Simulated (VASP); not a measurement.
**TaN: single point with PBEsol**

TaN:

```
Ta N
1.0
     3.01171    0.00000    0.00000
    -1.50585    2.60822    0.00000
     0.00000    0.00000    2.84157
Ta N
1 1
Direct
  0.33333 0.66667 0.50000
  0.00000 0.00000 0.00000
```

This cell differs from its parent crystal: biaxial strain in the a-b plane: +3.0 %, then relaxed in part.

| Item | Value |
| --- | --- |
| Program | VASP 6.6.1 |
| Task | single point |
| Functional | PBEsol |
| Potentials or basis | VASP PAW PBE potentials, release 64 (Ta_pv, N) |
| Cutoff | 520 eV |
| k mesh | 24 × 24 × 18 |
| Occupations | gaussian, width 0.1 eV |
| Spin | no spin polarisation |

The pressure is -14.0 GPa and the band gap on the k mesh is zero (bands 8 and 9 overlap by 0.45 eV).

Stress tensor (GPa, compression positive):
```
-21.44   0.00   0.00
  0.00 -21.44   0.00
  0.00   0.00   0.77
```

Levels at points of the mesh, in eV from the Fermi level:
| k point | band 6 | band 7 | band 8 | band 9 | band 10 | band 11 |
| --- | --- | --- | --- | --- | --- | --- |
| (0.00, 0.00, 0.00) | -4.71 | -3.99 | -2.62 | 1.66 | 3.64 | 3.64 |
| (0.50, 0.00, 0.00) | -4.68 | -3.36 | -3.30 | 3.02 | 3.48 | 4.78 |
| (0.00, 0.00, 0.50) | -3.93 | -3.93 | -0.06 | -0.06 | 2.85 | 2.93 |
| (0.50, 0.00, 0.50) | -6.02 | -5.76 | -0.27 | 3.86 | 4.87 | 5.99 |

Run time: 90 s on 1 thread of Intel(R) Xeon(R) Platinum 8259CL CPU @ 2.50GHz (Skylake/Cascade Lake), on a shared host, peak memory 0.31 GiB.

Caveat: the cell differs from its parent crystal (biaxial strain in the a-b plane: +3.0 %, then relaxed in part); the stress differs along the axes, from -21 to 1 GPa; the PAW data sets were made with another functional, which shifts forces and pressure a little; spin-orbit coupling is left out, which moves the levels of the heavy elements.
